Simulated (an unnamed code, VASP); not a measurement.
**GaN in VASP and in the unnamed code**

Contents of POSCAR:

```
GaN
1.0
    0.0000000000      2.2300000000      2.2300000000
    2.2300000000      0.0000000000      2.2300000000
    2.2300000000      2.2300000000      0.0000000000
Ga N
1 1
Direct
    0.0000000000      0.0000000000      0.0000000000
    0.2720000000      0.2500000000      0.2360000000
```

File INCAR.step1:

```
PREC = Accurate ; ENCUT = 520
EDIFF = 1E-5 ; ISMEAR = 0
SIGMA = 0.01 ; LREAL = False
LASPH = True ; NELM = 120
ALGO = Normal ; ISIF = 2
LWAVE = True ; LCHARG = False
NBANDS = 16 ; GGA = PE
GGA_COMPAT = False
```

Contents of INCAR.step2:

```
PREC = Accurate ; ENCUT = 520
EDIFF = 1E-6 ; ISMEAR = 0
SIGMA = 0.01 ; LREAL = False
LASPH = True ; NELM = 120
ALGO = Normal ; ISIF = 2
LWAVE = False ; LCHARG = False
GGA = PE ; LHFCALC = True
AEXX = 1.0 ; ALDAC = 0.0
AGGAC = 0.0 ; PRECFOCK = Normal
NBANDS = 16 ; ISTART = 1
GGA_COMPAT = False
```

KPOINTS

```
regular mesh
0
Gamma
  3 3 3
```

Input for the unnamed code:

```yaml
crystal:
  lattice:
    - [0.0, 2.23, 2.23]
    - [2.23, 0.0, 2.23]
    - [2.23, 2.23, 0.0]
  atoms:
    - { symbol: Ga, position: [0, 0, 0] }
    - { symbol: "N", position: [0.272, 0.25, 0.236] }
basis:
  precision: f64
  xc_grid: 2
kpoints:
  mp_grid: { grid: [3, 3, 3], shift: [0, 0, 0] }
hamiltonian:
  xc: hf
  dispersion: none
  pseudopotentials: { kind: all_electron, nuclear_model: gaussian }
magnetization:
  spin_polarized: false
scf:
  lower_state_search: "off"
  max_iter: 200
  occupations: { method: fixed }
  convergence: { dr2_threshold: "1e-10 eV" }
  exx: { energy_threshold: "3e-8 eV" }
output:
  forces: true
  stress: true
  eigenvalues: true
```

Alike in both runs: task single point; functional HF; k mesh 3 × 3 × 3; no spin polarisation.

```csv
,VASP,unnamed code
version,VASP 6.6.1,unnamed-code-dev
potentials or method,"VASP PAW PBE potentials, release 64 (Ga_d, N), cutoff 520 eV",all-electron datasets in plane waves (scalar-relativistic
occupations,"gaussian, width 0.01 eV",fixed
```

```csv
,VASP,unnamed code,unnamed code less VASP
gap on the k mesh at the Fermi level (eV),11.36,11.11,-0.245
rms of the force components (eV/Å),0.601,0.602,+0.0003
```

VASP's potentials were made for PBE, not for HF. Atom by atom the forces differ by 0.000 eV/Å (rms over components). The unnamed code ran all-electron here, and VASP with PAW potentials.

The k mesh is coarse, so the values compare programs but aren't converged.
